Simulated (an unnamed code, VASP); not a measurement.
One calculation of Ga3As2P, two programs

The input INCAR:

```
SYSTEM = Ga3As2P
PREC     = Accurate       ! precision mode
ENCUT    = 520            ! plane-wave cutoff, eV
EDIFF    = 1E-6           ! SCF threshold, eV
ISMEAR   = 0              ! smearing method
SIGMA    = 0.01           ! smearing width, eV
LREAL    = .FALSE.        ! projectors in reciprocal space
LASPH    = .TRUE.         ! aspherical terms in the spheres
NELM     = 80             ! most SCF steps
ALGO     = Normal         ! electronic algorithm
ISIF     = 2              ! what is computed and relaxed
LWAVE    = .FALSE.        ! write WAVECAR
LCHARG   = .FALSE.        ! write CHGCAR
GGA      = PE             ! functional
NBANDS   = 36             ! bands
```

File KPOINTS:

```
regular mesh
0
G
  12 12 4
  0 0 0
```

File POSCAR:

```
Ga3As2P
1.0
    3.9572755293      0.0000000000      0.0000000000
   -1.9786377647      3.4271011382      0.0000000000
    0.0000000000      0.0000000000      9.6817786327
P As Ga
1 2 3
Direct
    0.0000000000      0.0000000000      0.0001135365
    0.3333333333      0.6666666667      0.3303854679
    0.6666666667      0.3333333333      0.6694581243
    0.3333333333      0.6666666667      0.0770846625
    0.6666666667      0.3333333333      0.4167669731
    0.0000000000      0.0000000000      0.7561912357
```

Input for the unnamed code:

```yaml
crystal:
  lattice:
    - [3.9572755293, 0.0, 0.0]
    - [-1.9786377647, 3.4271011382, 0.0]
    - [0.0, 0.0, 9.6817786327]
  atoms:
    - { symbol: P, position: [0.0, 0.0, 0.0001135365] }
    - { symbol: As, position: [0.3333333333, 0.6666666667, 0.3303854679] }
    - { symbol: As, position: [0.6666666667, 0.3333333333, 0.6694581243] }
    - { symbol: Ga, position: [0.3333333333, 0.6666666667, 0.0770846625] }
    - { symbol: Ga, position: [0.6666666667, 0.3333333333, 0.4167669731] }
    - { symbol: Ga, position: [0.0, 0.0, 0.7561912357] }
kpoints:
  mp_grid: { grid: [12, 12, 4] }
  band_path:
    path:
      - [0.0, 0.0, 0.0]
      - [0.5, 0.0, 0.0]
      - [0.3333333333, 0.3333333333, 0.0]
      - [0.0, 0.0, 0.5]
      - [0.5, 0.0, 0.5]
      - [0.3333333333, 0.3333333333, 0.5]
    npoints: 1
hamiltonian:
  xc: pbe
scf:
  occupations: { method: fixed }
  n_extra_bands: 5
output:
  forces: true
  stress: true
  eigenvalues: true
```

Alike in both runs: task single point; functional PBE; k mesh 12 × 12 × 4; no spin polarisation.

|  | VASP | unnamed code |
| --- | --- | --- |
| version | VASP 6.6.1 | unnamed code |
| potentials or method | VASP PAW PBE potentials, release 64 (P, As, Ga_d) | plane waves, PAW |
| plane-wave cutoff (eV) | 520 | 420 |
| occupations | gaussian, width 0.01 eV | fixed |
| valence electrons in the cell | 54 | 74 |

VASP gave:

```
gap on the k mesh at the Fermi level (eV)                     : 0.81
pressure (GPa)                                                : 2.8
traceless stress, the component that is largest in VASP (GPa) : 0.14
rms of the force components (eV/Å)                            : 0.022
```

Task: Estimate the unnamed code's values.

Result: gap on the k mesh at the Fermi level (eV): 0.81; pressure (GPa): 2.7; traceless stress, the component that is largest in VASP (GPa): 0.14; rms of the force components (eV/Å): 0.017.

Atom by atom the forces differ by 0.005 eV/Å (rms over components). VASP's potentials hold 54 valence electrons a cell and the unnamed code's 74, so a difference there can come from the potentials and not from the codes.

Cost of the runs:

|  | unnamed code | VASP |
| --- | --- | --- |
| wall time | 23 s | not given |
| run on | 2 threads | 1 core |
| processor | Arm Neoverse V2 | Intel Xeon 6975P-C (Granite Rapids) |
| launch command | `dft run input.yaml --threads 2 --pin off --max-ram 3686MiB --backend cpu --events-out ev --progress --plain --runs-dir out` | `mpirun -np 1 vasp_std > vasp.out` |

Each run was timed once on a host shared with other jobs, which can slow it. A time includes anything else that the run computed. The unnamed code was a development build.
